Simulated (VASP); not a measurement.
A run of VASP 6.6.1:

File INCAR:

```
SYSTEM = Sc3As
ALGO = Fast
EDIFF = 1E-6
EDIFFG = -0.04
ENCUT = 600
GGA = PE
IBRION = 2
ISIF = 3
ISMEAR = 0
LASPH = .TRUE.
LCHARG = .FALSE.
LREAL = .FALSE.
LWAVE = .FALSE.
NELM = 100
NSW = 90
PREC = Accurate
SIGMA = 0.1
```

The input KPOINTS:

```
k-points
0
G
  6 6 6
  0 0 0
```

POSCAR

```
Sc3As
1.0
   -1.9278696861      2.1938772651      4.9321756932
    1.9278696861     -2.1938772651      4.9321756932
    1.9278696861      2.1938772651     -4.9321756932
Sc As
3 1
Direct
    0.2739846372      0.7739846372      0.5000000000
    0.7260153628      0.2260153628      0.5000000000
    0.0000000000      0.0000000000      0.0000000000
    0.5000000000      0.5000000000      0.0000000000
```

Potentials or basis: VASP PAW PBE potentials, release 64 (Sc_sv, As).

The run is started by

```bash
$ cat potpaw_PBE.64/Sc_sv/POTCAR potpaw_PBE.64/As/POTCAR > POTCAR
$ mpirun -np 1 vasp_std > vasp.out
```

Hardware: 1 thread of Intel(R) Xeon(R) Platinum 8488C (Sapphire Rapids), with other jobs on the host.

Q: How long does it take, and how much memory?

A: It took 36 min on 1 thread of Intel(R) Xeon(R) Platinum 8488C (Sapphire Rapids), on a shared host, peak memory 0.42 GiB. Counts: scf iterations 178, k points 46, ion steps 12.
